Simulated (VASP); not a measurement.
Wanted: the native input for a VASP 6.6.1 run.

* Task: single point
* Functional: PBE
* Potentials or basis: VASP PAW PBE potentials, release 64 (Ga_d, N)
* Cutoff: 520 eV
* k mesh: 6 × 6 × 4
* Occupations: gaussian, width 0.01 eV
* Spin: no spin polarisation
* Dipole correction: no
* Further INCAR settings: ALGO = Normal; EDIFF = 1e-07; NBANDS = 26

The structure of GaN lies in POSCAR:

```
GaN
1.0
    2.9672035366      0.0000000000      0.0000000000
   -1.4836017683      2.5696736409      0.0000000000
    0.0000000000      0.0000000000      5.0329255204
Ga N
2 2
Direct
    0.0000000000      0.0000000000      0.0000000000
    0.0000000000      0.0000000000      0.5000000000
    0.3333333333      0.6666666667      0.2500000000
    0.6666666667      0.3333333333      0.7500000000
```

These files were run (other wordings do the same):

INCAR

```
SYSTEM = GaN
  PREC = Accurate
  ENCUT = 520
  EDIFF = 1E-7
  ISMEAR = 0
  SIGMA = 0.01
  LREAL = .FALSE.
  LASPH = .TRUE.
  NELM = 100
  ALGO = Normal
  ISIF = 2
  LWAVE = .FALSE.
  LCHARG = .FALSE.
  GGA = PE
  NBANDS = 26
```

KPOINTS

```
Automatic mesh
0
G
  6 6 4
  0 0 0
```

Potentials or basis: VASP PAW PBE potentials, release 64 (Ga_d, N).

Command:

```bash
$ cat potpaw_PBE.64/Ga_d/POTCAR potpaw_PBE.64/N/POTCAR > POTCAR
$ mpirun -np 1 vasp_std > vasp.out
```

It gave:

The pressure is 8.9 GPa. The band gap on the k mesh is 1.32 eV (least direct gap 1.77 eV).

Caveat: the cell stands under pressure.

It took 27 s on 1 thread of Intel(R) Xeon(R) Platinum 8488C (Sapphire Rapids) (shared host), peak memory 0.16 GiB.
